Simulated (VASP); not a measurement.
# GaAs (F-43m) in VASP: relaxation of cell and atoms with r2SCAN

Aim: the relaxation of cell and atoms of GaAs with r2SCAN.

Program: VASP 6.6.1. These are calculated values, not measurements. Logs are shortened: lines on timing, memory, paths and dates and some standing lists are left out, and cuts for length are marked.

## (1) The cell of the first run

It takes space group F-43m (No. 216, cubic). Conventional cell: a = 5.654 Å, b = 5.654 Å, c = 5.654 Å, α = 90.00°, β = 90.00°, γ = 90.00°. Ga (site symmetry -43m) has 4 As at 2.45 Å within 3.2 Å. As (site symmetry -43m) has 4 Ga at 2.45 Å within 3.2 Å.

## (2) Relaxation of cell and atoms, r2SCAN, target pressure 5 GPa, at which the enthalpy is minimised

POSCAR

```
GaAs
1.0
    0.0000000000      2.8268500000      2.8268500000
    2.8268500000      0.0000000000      2.8268500000
    2.8268500000      2.8268500000      0.0000000000
Ga As
1 1
Direct
    0.0000000000      0.0000000000      0.0000000000
    0.2500000000      0.2500000000      0.2500000000
```

INCAR.step1

```
ALGO     = Normal         # electronic algorithm
EDIFF    = 1E-5           # SCF threshold, eV
EDIFFG   = -0.005         # ionic threshold
ENCUT    = 550            # plane-wave cutoff, eV
GGA      = PE             # functional
GGA_COMPAT= F            
IBRION   = 2              # ionic algorithm
ISIF     = 3              # what is computed and relaxed
ISMEAR   = 1              # smearing method
LASPH    = T              # aspherical terms in the spheres
LCHARG   = F              # write CHGCAR
LREAL    = F              # projectors in reciprocal space
LWAVE    = T              # write WAVECAR
NELM     = 120            # most SCF steps
NELMIN   = 4            
NSW      = 100            # ionic steps
PREC     = Accurate       # precision mode
SIGMA    = 0.01           # smearing width, eV
```

INCAR.step2

```
ALGO     = Normal         # electronic algorithm
EDIFF    = 1E-7           # SCF threshold, eV
EDIFFG   = -0.01          # ionic threshold
ENCUT    = 550            # plane-wave cutoff, eV
GGA_COMPAT= F            
IBRION   = 2              # ionic algorithm
ISIF     = 3              # what is computed and relaxed
ISMEAR   = 1              # smearing method
ISTART   = 1            
LASPH    = T              # aspherical terms in the spheres
LCHARG   = F              # write CHGCAR
LMIXTAU  = T            
LREAL    = F              # projectors in reciprocal space
LWAVE    = F              # write WAVECAR
METAGGA  = R2SCAN         # meta-GGA
NELM     = 120            # most SCF steps
NELMIN   = 4            
NSW      = 80             # ionic steps
PREC     = Accurate       # precision mode
PSTRESS  = 50.0         
SIGMA    = 0.01           # smearing width, eV
```

KPOINTS

```
k-points
0
Gamma
  6 6 6
```

Potentials or basis: VASP PAW PBE potentials, release 64 (Ga_d, As).

On the command line:

```console
$ cat potpaw_PBE.64/Ga_d/POTCAR potpaw_PBE.64/As/POTCAR > POTCAR
$ cp INCAR.step1 INCAR
$ mpirun -np 1 vasp_std > vasp.out
$ cp INCAR.step2 INCAR
$ mpirun -np 1 vasp_std > vasp.out
```

OUTCAR:

```text
EDIFF = 1E-7
   EDIFFG = -0.01
   ENCUT = 550
   IBRION = 2
   ISIF = 3
   ISMEAR = 1
   ISTART = 1
   LASPH = T
   LREAL = F
   METAGGA = R2SCAN
   NELM = 120
   NELMIN = 4
   NSW = 80
   PREC = Accurate
   PSTRESS = 50.0

 ion  position               nearest neighbor table
   1  0.000  0.000  0.000-   2 2.45   2 2.45   2 2.45   2 2.45
   2  0.250  0.250  0.250-   1 2.45   1 2.45   1 2.45   1 2.45

  LATTYP: Found a face centered cubic cell.
 ALAT       =     5.6537000000

  Lattice vectors:

 A1 = (   0.0000000000,   2.8268500000,   2.8268500000)
 A2 = (   2.8268500000,   0.0000000000,   2.8268500000)
 A3 = (   2.8268500000,   2.8268500000,   0.0000000000)

Analysis of symmetry for initial positions (statically):
=====================================================================
 Subroutine PRICEL returns:
 Original cell was already a primitive cell.

 Routine SETGRP: Setting up the symmetry group for a
 face centered cubic supercell.

 Subroutine GETGRP returns: Found 24 space group operations
 (whereof 24 operations were pure point group operations)
 out of a pool of 48 trial point group operations.

The static configuration has the point symmetry T_d .

Analysis of symmetry for dynamics (positions and initial velocities):
=====================================================================
 Subroutine PRICEL returns:
 Original cell was already a primitive cell.

 Routine SETGRP: Setting up the symmetry group for a
 face centered cubic supercell.

 Subroutine GETGRP returns: Found 24 space group operations
 (whereof 24 operations were pure point group operations)
 out of a pool of 48 trial point group operations.

The dynamic configuration has the point symmetry T_d .

 Subroutine INISYM returns: Found 24 space group operations
 (whereof 24 operations are pure point group operations),
 and found     1 'primitive' translations

----------------------------------------------------------------------------------------

                                     Primitive cell

  volume of cell :      45.1792

  direct lattice vectors                    reciprocal lattice vectors
     0.000000000  2.826850000  2.826850000    -0.176875321  0.176875321  0.176875321
     2.826850000  0.000000000  2.826850000     0.176875321 -0.176875321  0.176875321
     2.826850000  2.826850000  0.000000000     0.176875321  0.176875321 -0.176875321

  length of vectors
     3.997769609  3.997769609  3.997769609     0.306357042  0.306357042  0.306357042

  position of ions in fractional coordinates (direct lattice)
     0.000000000  0.000000000  0.000000000
     0.250000000  0.250000000  0.250000000

  ion indices of the primitive-cell ions
   primitive index   ion index
                 1           1
                 2           2

----------------------------------------------------------------------------------------

 KPOINTS: k-points

Automatic generation of k-mesh.
 Grid dimensions read from file:
 generate k-points for:    6    6    6

 Generating k-lattice:

  Cartesian coordinates                     Fractional coordinates (reciprocal lattice)
    -0.029479220  0.029479220  0.029479220     0.166666667  0.000000000  0.000000000
     0.029479220 -0.029479220  0.029479220     0.000000000  0.166666667  0.000000000
     0.029479220  0.029479220 -0.029479220     0.000000000  0.000000000  0.166666667

  Length of vectors
     0.051059507  0.051059507  0.051059507

  Shift w.r.t. Gamma in fractional coordinates (k-lattice)
     0.000000000  0.000000000  0.000000000

 Subroutine IBZKPT returns following result:
 ===========================================

 Found     16 irreducible k-points:

 Following reciprocal coordinates:
            Coordinates               Weight
  0.000000  0.000000  0.000000      1.000000
  0.166667  0.000000  0.000000      8.000000
  0.333333  0.000000  0.000000      8.000000
  0.500000  0.000000  0.000000      4.000000
  0.166667  0.166667  0.000000      6.000000
  0.333333  0.166667  0.000000     24.000000
[... 8 lines left out ...]
 -0.333333  0.333333  0.166667     24.000000
 -0.333333  0.500000  0.166667     12.000000
   k-points           NKPTS =     16   k-points in BZ     NKDIM =     16   number of bands    NBANDS=     13
   number of dos      NEDOS =    301   number of ions     NIONS =      2
   total plane-waves  NPLWV =  32768
   dimension x,y,z NGX =    32 NGY =   32 NGZ =   32
   dimension x,y,z NGXF=    64 NGYF=   64 NGZF=   64
   ions per type =               1   1
   NGX,Y,Z   is equivalent  to a cutoff of  13.31, 13.31, 13.31 a.u.
   NGXF,Y,Z  is equivalent  to a cutoff of  26.61, 26.61, 26.61 a.u.
 SYSTEM =  unknown system
   PREC   = accura    normal or accurate (medium, high low for compatibility)
   ISTART =      1    job   : 0-new  1-cont  2-samecut
   ICHARG =      0    charge: 1-file 2-atom 10-const
   ISPIN  =      1    spin polarized calculation?
   LNONCOLLINEAR =      F non collinear calculations
   LSORBIT =      F    spin-orbit coupling
   LASPH  =      T    aspherical Exc in radial PAW
   ENCUT  =  550.0 eV  40.42 Ry    6.36 a.u.   7.64  7.64  7.64*2*pi/ulx,y,z
   NELM   =    120;   NELMIN=  4; NELMDL=  0     # of ELM steps
   EDIFF  = 0.1E-06   stopping-criterion for ELM
   LREAL  =      F    real-space projection
   EDIFFG = -.1E-01   stopping-criterion for IOM
   NSW    =     80    number of steps for IOM
   IBRION =      2    ionic relax: 0-MD 1-quasi-New 2-CG
   NFREE  =      1    steps in history (QN), initial steepest desc. (CG)
   ISIF   =      3    stress and relaxation
   ISYM   =      2    0-nonsym 1-usesym 2-fastsym
   POTIM  = 0.5000    time-step for ionic-motion
   TEBEG  =    0.0;   TEEND  =   0.0 temperature during run
   PSTRESS=   50.0 pullay stress
   NELECT =      18.0000    total number of electrons
   NUPDOWN=      -1.0000    fix difference up-down
   EMIN   =  10.00;   EMAX   =-10.00  energy-range for DOS
   EFERMI =   0.00;   METHOD = LEGACY
   ISMEAR =     1;   SIGMA  =   0.01  broadening in eV -4-tet -1-fermi 0-gaus
   EFERMI_NEDOS =   21; number of points for ismear=-14 and -15
   IALGO  =     38    algorithm
   IMIX   =      4    mixing-type and parameters
     AMIX     =   0.40;   BMIX     =  1.00
     AMIX_MAG =   1.60;   BMIX_MAG =  1.00
  volume/ion in A,a.u.               =      22.59       152.44
  Fermi-wavevector in a.u.,A,eV,Ry     =   1.204628  2.276417 19.743799  1.451128
  Thomas-Fermi vector in A             =   2.340347
   LORBIT       =      0    0 simple, 1 ext, 2 COOP (PROOUT), +10 PAW based schemes
   METAGGA = R2SCAN    functional components
   LHFCALC =     F    Hartree Fock is set to
   AEXX    =    0.0000 exact exchange contribution
   IVDW    =     0    specifies the selected vdW correction
   LEPSILON=     F    determine dielectric tensor
   LRPA    =     F    only Hartree local field effects (RPA)
 conjugate gradient relaxation of ions
 non-spin polarized calculation
 Methfessel and Paxton  Order N= 1 SIGMA  =   0.01
  energy-cutoff  :      550.00
  volume of cell :       45.18
 maximum number of plane-waves:      1363
 NGX is ok and might be reduce to    32

--------------------------------------- Ionic step        1  -------------------------------------------

 number of electron      18.0000011 magnetization

 Free energy of the ion-electron system (eV)
  ---------------------------------------------------
  ext. energy  EPLUGINS =         0.00000000
  ---------------------------------------------------
  free energy    TOTEN  =       -27.03548836 eV

  energy without entropy =      -27.03548836  energy(sigma->0) =      -27.03548836

 E-fermi :   3.7649     XC(G=0): -10.2527

 val. band max:        3.6857020711   @ k =   0.0000   0.0000   0.0000
 cond. band min:       4.6807876300   @ k =   0.0000   0.0000   0.0000
 fundamental gap:      0.9950855590
 Fermi energy:         3.7649232096

 k-point     1 :       0.0000    0.0000    0.0000
  band No.  band energies     occupation
      1     -11.5594      2.00000
      2     -11.5594      2.00000
      3     -11.5594      2.00000
      4     -11.4696      2.00000
      5     -11.4696      2.00000
      6      -9.5245      2.00000
      7       3.6857      2.00000
      8       3.6857      2.00000
      9       3.6857      2.00000
     10       4.6808      0.00000
     11       7.7223      0.00000
     12       7.7223      0.00000
     13       7.7223      0.00000

 k-point     2 :       0.1667    0.0000    0.0000
  band No.  band energies     occupation
      1     -11.5848      2.00000
      2     -11.5530      2.00000
      3     -11.5530      2.00000
      4     -11.4698      2.00000
      5     -11.4698      2.00000
      6      -9.1869      2.00000
      7       0.9886      2.00000
      8       3.2936      2.00000
      9       3.2936      2.00000
     10       5.6976      0.00000
     11       8.2911      0.00000
[... 291 lines left out ...]
  FREE ENERGIE OF THE ION-ELECTRON SYSTEM (eV)
  ---------------------------------------------------
  free  energy   TOTEN  =       -26.9263330278 eV

  energy  without entropy=      -26.9263410804  energy(sigma->0) =      -26.92633571

  enthalpy is  TOTEN    =       -25.6393073129 eV   P V=        1.2870257148

--------------------------------------- Ionic step        3  -------------------------------------------

 number of electron      17.9999994 magnetization

 Free energy of the ion-electron system (eV)
  ---------------------------------------------------
  ext. energy  EPLUGINS =         0.00000000
  ---------------------------------------------------
  free energy    TOTEN  =       -26.99699257 eV

  energy without entropy =      -26.99700062  energy(sigma->0) =      -26.99699525

 E-fermi :   4.2039     XC(G=0): -10.5065

 val. band max:        4.1954622900   @ k =   0.0000   0.0000   0.0000
 cond. band min:       5.6197980859   @ k =   0.0000   0.0000   0.0000
 fundamental gap:      1.4243357959
 Fermi energy:         4.2038809286

 k-point     1 :       0.0000    0.0000    0.0000
  band No.  band energies     occupation
      1     -11.1497      2.00000
      2     -11.1497      2.00000
      3     -11.1497      2.00000
      4     -11.0448      2.00000
      5     -11.0448      2.00000
      6      -9.4176      2.00000
      7       4.1955      2.00001
      8       4.1955      2.00000
      9       4.1955      1.99999
     10       5.6198      0.00000
     11       8.2408      0.00000
     12       8.2408      0.00000
     13       8.2408      0.00000

 k-point     2 :       0.1667    0.0000    0.0000
  band No.  band energies     occupation
      1     -11.1831      2.00000
      2     -11.1421      2.00000
      3     -11.1421      2.00000
      4     -11.0450      2.00000
      5     -11.0450      2.00000
      6      -9.0518      2.00000
      7       1.4628      2.00000
      8       3.7706      2.00000
      9       3.7706      2.00000
     10       6.4484      0.00000
     11       8.8457      0.00000
[... 246 lines left out ...]
 POSITION                                       TOTAL-FORCE (eV/Angst)
 -----------------------------------------------------------------------------------
      0.00000      0.00000      0.00000        -0.000000     -0.000000     -0.000000
      1.38898      1.38898      1.38898         0.000000      0.000000      0.000000
 -----------------------------------------------------------------------------------
    total drift:                               -0.000001     -0.000001     -0.000001

  FREE ENERGIE OF THE ION-ELECTRON SYSTEM (eV)
  ---------------------------------------------------
  free  energy   TOTEN  =       -26.9969925677 eV

  energy  without entropy=      -26.9970006204  energy(sigma->0) =      -26.99699525

  enthalpy is  TOTEN    =       -25.6589447585 eV   P V=        1.3380478092

 reached required accuracy - stopping structural energy minimisation
```

Wall time 2.5 min (1 thread of Intel Xeon (Emerald Rapids), shared host); peak memory 0.2 GiB.

Results:

* Free energy: -26.9970 eV
* Relaxed volume: 21.44 Å³/atom
* Relaxed cell: a = 3.929 Å, b = 3.929 Å, c = 3.929 Å, α = 60.00°, β = 60.00°, γ = 60.00°
* Space group after relaxing (to 0.1 Å): F-43m (No. 216)
* Energy change on relaxing (the run minimises the enthalpy): +19.2 meV/atom
* Ionic steps: 3
* Pressure after relaxing: 5.0 GPa
* Band gap on the k mesh: 1.42 eV

The path:
```tsv
step	energy change (eV)	largest force (eV/Å)	pressure (GPa)	volume (Å³)
1	0.0000	0.0000	0.60	45.18
2	0.1092	0.0000	9.02	41.24
3	0.0385	0.0000	5.02	42.88
```

Final structure:
```cif
data_structure
_symmetry_space_group_name_H-M 'P 1'
_symmetry_Int_Tables_number 1
_cell_length_a 3.9286
_cell_length_b 3.9286
_cell_length_c 3.9286
_cell_angle_alpha 60.000
_cell_angle_beta 60.000
_cell_angle_gamma 60.000
_cell_volume 42.88
loop_
_atom_site_label
_atom_site_type_symbol
_atom_site_fract_x
_atom_site_fract_y
_atom_site_fract_z
_atom_site_occupancy
Ga1 Ga 0.00000 0.00000 0.00000 1
As1 As 0.25000 0.25000 0.25000 1
```

Caveat: the cell is relaxed towards a set pressure, so the run minimises the enthalpy, not the energy; the PAW data sets were made with another functional, which shifts forces and pressure a little.
